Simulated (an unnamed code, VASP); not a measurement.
## One calculation of AlNi3, two programs

```
CELL_PARAMETERS angstrom
0.00000 3.52305 3.52305
3.52305 0.00000 3.52305
3.52305 3.52305 0.00000
ATOMIC_POSITIONS crystal
Al 0.00000 0.00000 0.00000
Al 0.50000 0.50000 0.50000
Ni 0.50000 0.00000 0.00000
Ni 0.00000 0.50000 0.00000
Ni 0.00000 0.00000 0.50000
Ni 0.00000 0.50000 0.50000
Ni 0.50000 0.00000 0.50000
Ni 0.50000 0.50000 0.00000
```

Alike in both runs: task relaxation of cell and atoms; functional PBE; k mesh 10 × 10 × 10; occupations gaussian, width 0.1 eV; no spin polarisation.

|  | VASP | unnamed code |
| --- | --- | --- |
| version | VASP 6.6.1 | unnamed code |
| potentials or method | VASP PAW PBE potentials, release 64 (Al, Ni) | scalar-relativistic, plane waves, PAW |
| plane-wave cutoff (eV) | 600 | 420 |
| valence electrons in the cell | 66 | 114 |

```csv
,VASP,unnamed code,unnamed code less VASP
"gap on the k mesh at the Fermi level, each at its own relaxed structure (eV)",none,none,-
relaxed volume (Å³/atom),11.33,11.33,0.000
```

A gap of «none» marks a metal or a gap that the smearing closes. VASP's potentials hold 66 valence electrons a cell and the unnamed code's 114, so a difference there can come from the potentials and not from the codes.

How long it took:

- unnamed code: 196 s of wall time on 1 thread of an Arm Neoverse N1, started by `dft run input.yaml --threads 1 --pin off --max-ram 3072MiB --backend cpu --events-out ev --progress --plain --runs-dir out`.

Each run was timed once on a host shared with other jobs, which can slow it. The unnamed code's time covers its whole relaxation, of 5 steps. The unnamed code was a development build. These times show the scale of the cost.
